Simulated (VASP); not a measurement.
# Bi (R-3m) in VASP: relaxation of volume and atoms at fixed shape with PBE

Aim: the relaxation of volume and atoms at fixed shape of Bi with PBE.

Everything below comes from runs of VASP 6.6.1. Logs are shortened: lines on timing, memory, paths and dates and some standing lists are left out, and cuts for length are marked.

**1. The cell of the first run**

The structure is trigonal, space group R-3m (No. 166). Conventional cell: a = 4.535 Å, b = 4.535 Å, c = 11.814 Å, α = 90.00°, β = 90.00°, γ = 120.00°. Bi (site symmetry 3m) has 6 Bi at 3.06 to 3.52 Å within 4.0 Å.

**2. Relaxation of volume and atoms at fixed shape, PBE**

INCAR

```
  PREC = Accurate
  ENCUT = 500
  EDIFF = 1E-7
  ISMEAR = 1
  SIGMA = 0.0342
  LREAL = False
  LASPH = True
  NELM = 120
  ALGO = Normal
  ISIF = 8
  LWAVE = False
  LCHARG = False
  GGA = PE
  IBRION = 2
  NSW = 80
  EDIFFG = -0.01
  GGA_COMPAT = False
  NELMIN = 4
```

KPOINTS

```
regular mesh
0
Gamma
  7 7 7
```

POSCAR

```
Bi
1.0
    2.2675000000      1.3091420000      3.9380000000
   -2.2675000000      1.3091420000      3.9380000000
    0.0000000000     -2.6182830000      3.9380000000
Bi
2
Direct
    0.2340000000      0.2340000000      0.2340000000
    0.7660000000      0.7660000000      0.7660000000
```

Potentials or basis: VASP PAW PBE potentials, release 64 (Bi_d).

Launch:

```bash
$ cat potpaw_PBE.64/Bi_d/POTCAR > POTCAR
$ mpirun -np 1 vasp_std > vasp.out
```

OUTCAR:

```text
PREC = Accurate
   ENCUT = 500
   EDIFF = 1E-7
   ISMEAR = 1
   LREAL = False
   LASPH = True
   NELM = 120
   ISIF = 8
   GGA = PE
   IBRION = 2
   NSW = 80
   EDIFFG = -0.01
   NELMIN = 4

 ion  position               nearest neighbor table
   1  0.234  0.234  0.234-   2 3.06   2 3.06   2 3.06   2 3.52   2 3.52   2 3.52
   2  0.766  0.766  0.766-   1 3.06   1 3.06   1 3.06   1 3.52   1 3.52   1 3.52

  LATTYP: Found a trigonal (rhomboedric) cell.
 ALAT       =     4.7289801254
 COS(alpha) =     0.5401781446

  Lattice vectors:

 A1 = (   2.2675000000,   1.3091420000,   3.9380000000)
 A2 = (  -2.2675000000,   1.3091420000,   3.9380000000)
 A3 = (   0.0000000000,  -2.6182830000,   3.9380000000)

Analysis of symmetry for initial positions (statically):
=====================================================================
 Subroutine PRICEL returns:
 Original cell was already a primitive cell.

 Routine SETGRP: Setting up the symmetry group for a
 trigonal (rhombohedral) supercell.

 Subroutine GETGRP returns: Found 12 space group operations
 (whereof 12 operations were pure point group operations)
 out of a pool of 12 trial point group operations.

The static configuration has the point symmetry D_3d.

Analysis of symmetry for dynamics (positions and initial velocities):
=====================================================================
 Subroutine PRICEL returns:
 Original cell was already a primitive cell.

 Routine SETGRP: Setting up the symmetry group for a
 trigonal (rhombohedral) supercell.

 Subroutine GETGRP returns: Found 12 space group operations
 (whereof 12 operations were pure point group operations)
 out of a pool of 12 trial point group operations.

The dynamic configuration has the point symmetry D_3d.

 Subroutine INISYM returns: Found 12 space group operations
 (whereof 12 operations are pure point group operations),
 and found     1 'primitive' translations

----------------------------------------------------------------------------------------

                                     Primitive cell

  volume of cell :      70.1392

  direct lattice vectors                    reciprocal lattice vectors
     2.267500000  1.309142000  3.938000000     0.220507166  0.127309879  0.084645325
    -2.267500000  1.309142000  3.938000000    -0.220507166  0.127309879  0.084645325
     0.000000000 -2.618283000  3.938000000     0.000000000 -0.254619757  0.084645358

  length of vectors
     4.728980125  4.728980125  4.728979791     0.268320791  0.268320791  0.268320810

  position of ions in fractional coordinates (direct lattice)
     0.234000000  0.234000000  0.234000000
     0.766000000  0.766000000  0.766000000

  ion indices of the primitive-cell ions
   primitive index   ion index
                 1           1
                 2           2

----------------------------------------------------------------------------------------

 KPOINTS: regular mesh

Automatic generation of k-mesh.
 Grid dimensions read from file:
 generate k-points for:    7    7    7

 Generating k-lattice:

  Cartesian coordinates                     Fractional coordinates (reciprocal lattice)
     0.031501024  0.018187126  0.012092189     0.142857143  0.000000000  0.000000000
    -0.031501024  0.018187126  0.012092189     0.000000000  0.142857143  0.000000000
     0.000000000 -0.036374251  0.012092194     0.000000000  0.000000000  0.142857143

  Length of vectors
     0.038331542  0.038331542  0.038331544

  Shift w.r.t. Gamma in fractional coordinates (k-lattice)
     0.000000000  0.000000000  0.000000000

 Subroutine IBZKPT returns following result:
 ===========================================

 Found     44 irreducible k-points:

 Following reciprocal coordinates:
            Coordinates               Weight
  0.000000  0.000000  0.000000      1.000000
  0.142857 -0.000000  0.000000      6.000000
  0.285714 -0.000000  0.000000      6.000000
  0.428571  0.000000 -0.000000      6.000000
  0.142857  0.142857  0.000000      6.000000
  0.285714  0.142857  0.000000     12.000000
[... 16 lines left out ...]
  0.285714  0.285714  0.142857      6.000000
  0.428571  0.285714  0.142857     12.000000
 [... further k-points ...]
   k-points           NKPTS =     44   k-points in BZ     NKDIM =     44   number of bands    NBANDS=     19
   number of dos      NEDOS =    301   number of ions     NIONS =      2
   total plane-waves  NPLWV =  46656
   dimension x,y,z NGX =    36 NGY =   36 NGZ =   36
   dimension x,y,z NGXF=    72 NGYF=   72 NGZF=   72
   ions per type =               2
   NGX,Y,Z   is equivalent  to a cutoff of  12.66, 12.66, 12.66 a.u.
   NGXF,Y,Z  is equivalent  to a cutoff of  25.31, 25.31, 25.31 a.u.
 SYSTEM =  unknown system
   PREC   = accura    normal or accurate (medium, high low for compatibility)
   ISTART =      0    job   : 0-new  1-cont  2-samecut
   ICHARG =      2    charge: 1-file 2-atom 10-const
   ISPIN  =      1    spin polarized calculation?
   LNONCOLLINEAR =      F non collinear calculations
   LSORBIT =      F    spin-orbit coupling
   LASPH  =      T    aspherical Exc in radial PAW
   ENCUT  =  500.0 eV  36.75 Ry    6.06 a.u.   8.62  8.62  8.62*2*pi/ulx,y,z
   NELM   =    120;   NELMIN=  4; NELMDL= -5     # of ELM steps
   EDIFF  = 0.1E-06   stopping-criterion for ELM
   LREAL  =      F    real-space projection
   EDIFFG = -.1E-01   stopping-criterion for IOM
   NSW    =     80    number of steps for IOM
   IBRION =      2    ionic relax: 0-MD 1-quasi-New 2-CG
   NFREE  =      1    steps in history (QN), initial steepest desc. (CG)
   ISIF   =      8    stress and relaxation
   ISYM   =      2    0-nonsym 1-usesym 2-fastsym
   POTIM  = 0.5000    time-step for ionic-motion
   TEBEG  =    0.0;   TEEND  =   0.0 temperature during run
   PSTRESS=    0.0 pullay stress
   NELECT =      30.0000    total number of electrons
   NUPDOWN=      -1.0000    fix difference up-down
   EMIN   =  10.00;   EMAX   =-10.00  energy-range for DOS
   EFERMI =   0.00;   METHOD = LEGACY
   ISMEAR =     1;   SIGMA  =   0.03  broadening in eV -4-tet -1-fermi 0-gaus
   EFERMI_NEDOS =   21; number of points for ismear=-14 and -15
   IALGO  =     38    algorithm
   IMIX   =      4    mixing-type and parameters
     AMIX     =   0.40;   BMIX     =  1.00
     AMIX_MAG =   1.60;   BMIX_MAG =  1.00
  volume/ion in A,a.u.               =      35.07       236.66
  Fermi-wavevector in a.u.,A,eV,Ry     =   1.233469  2.330919 20.700530  1.521446
  Thomas-Fermi vector in A             =   2.368198
   LORBIT       =      0    0 simple, 1 ext, 2 COOP (PROOUT), +10 PAW based schemes
   GGA     = PE    functional components
   LHFCALC =     F    Hartree Fock is set to
   AEXX    =    0.0000 exact exchange contribution
   IVDW    =     0    specifies the selected vdW correction
   LEPSILON=     F    determine dielectric tensor
   LRPA    =     F    only Hartree local field effects (RPA)
 conjugate gradient relaxation of ions
 non-spin polarized calculation
 Methfessel and Paxton  Order N= 1 SIGMA  =   0.03
  energy-cutoff  :      500.00
  volume of cell :       70.14
 maximum number of plane-waves:      1795
   NGX = 17   NGY = 17   NGZ = 17

--------------------------------------- Ionic step        1  -------------------------------------------

 number of electron      30.0000004 magnetization

 Free energy of the ion-electron system (eV)
  ---------------------------------------------------
  ext. energy  EPLUGINS =         0.00000000
  ---------------------------------------------------
  free energy    TOTEN  =        -7.77449653 eV

  energy without entropy =       -7.77453249  energy(sigma->0) =       -7.77450852

------------------------ aborting loop because EDIFF is reached ----------------------------------------

  FORCE on cell =-STRESS in cart. coord.  units (eV):
  Direction    XX          YY          ZZ          XY          YZ          ZX
  --------------------------------------------------------------------------------------
  -------------------------------------------------------------------------------------
  Total        0.9330282      0.9330281      0.8253882      0.0000000      0.0000001      0.0000000
  in kB       21.3129928     21.3129905     18.8541934      0.0000000      0.0000016      0.0000000
  external PRESSURE =      20.4933922 kB  Pullay stress =       0.0000000 kB
[... 201 lines left out ...]
  energy  without entropy=       -7.7933736445  energy(sigma->0) =       -7.79335021

--------------------------------------- Ionic step        7  -------------------------------------------

 number of electron      29.9999997 magnetization

 Free energy of the ion-electron system (eV)
  ---------------------------------------------------
  ext. energy  EPLUGINS =         0.00000000
  ---------------------------------------------------
  free energy    TOTEN  =        -7.79337689 eV

  energy without entropy =       -7.79341203  energy(sigma->0) =       -7.79338861

 E-fermi :   5.7046     XC(G=0):  -9.3602

 val. band max:        5.6757994777   @ k =   0.4286   0.2857   0.2857
 cond. band min:       5.9194557549   @ k =   0.4286   0.0000  -0.0000
 fundamental gap:      0.2436562773
 Fermi energy:         5.7045678469

 k-point     1 :       0.0000    0.0000    0.0000
  band No.  band energies     occupation
      1     -16.9586      2.00000
      2     -16.9586      2.00000
      3     -16.8242      2.00000
      4     -16.8242      2.00000
      5     -16.8116      2.00000
      6     -16.6636      2.00000
[... 11 lines left out ...]
     18       8.8029      0.00000
     19      11.5371      0.00000
[... 489 lines left out ...]
      3     -16.8114      2.00000
      4     -16.7851      2.00000
      5     -16.7700      2.00000
      6     -16.7000      2.00000
[... 11 lines left out ...]
     18       9.6629      0.00000
     19      10.8253      0.00000

 [... further k-points ...]

------------------------ aborting loop because EDIFF is reached ----------------------------------------

  FORCE on cell =-STRESS in cart. coord.  units (eV):
  Direction    XX          YY          ZZ          XY          YZ          ZX
  --------------------------------------------------------------------------------------
  -------------------------------------------------------------------------------------
  Total        0.0059488      0.0059488      0.0207635      0.0000000      0.0000000      0.0000000
  in kB        0.1304454      0.1304454      0.4553052      0.0000000      0.0000000      0.0000000
  external PRESSURE =       0.2387320 kB  Pullay stress =       0.0000000 kB
[... 17 lines left out ...]
  FREE ENERGIE OF THE ION-ELECTRON SYSTEM (eV)
  ---------------------------------------------------
  free  energy   TOTEN  =        -7.7933768925 eV

  energy  without entropy=       -7.7934120348  energy(sigma->0) =       -7.79338861

 reached required accuracy - stopping structural energy minimisation
```

Wall time 3.3 min (1 thread of Intel Xeon 8481C, shared host); peak memory 0.23 GiB.

What came out:

- Free energy: -7.7934 eV
- Relaxed volume: 36.53 Å³/atom
- Relaxed cell: a = 4.794 Å, b = 4.794 Å, c = 4.794 Å, α = 57.30°, β = 57.30°, γ = 57.30°
- Space group after relaxing (to 0.1 Å): R-3m (No. 166)
- Energy gained by relaxing: 9.4 meV/atom
- Ionic steps: 7
- Pressure after relaxing: 0.0 GPa
- Largest force after relaxing: 0.005 eV/Å

Forces in eV/Å, atoms in the order of the input:
```
Bi   0.000  0.000 -0.005
Bi   0.000  0.000  0.005
```

Step by step:
```tsv
step	energy change (eV)	largest force (eV/Å)	pressure (GPa)	volume (Å³)
1	0.0000	0.2054	2.05	70.14
2	-0.0123	0.1451	-1.04	74.79
3	-0.0188	0.0223	0.02	73.00
4	-0.0188	0.0271	-0.03	73.06
5	-0.0188	0.0137	0.03	73.00
6	-0.0188	0.0087	0.05	72.98
7	-0.0189	0.0046	0.02	73.06
```

Final structure:
```xyz
2
Lattice="2.2986 1.3271 3.9920 -2.2986 1.3271 3.9920 0.0000 -2.6542 3.9920" Properties=species:S:1:pos:R:3 pbc="T T T"
Bi    0.0000    0.0000    2.8059
Bi    0.0000    0.0000    9.1701
```

Caveat: spin-orbit coupling is left out, which moves the levels of the heavy elements. PBE usually gives volumes a little too large and moduli too small.
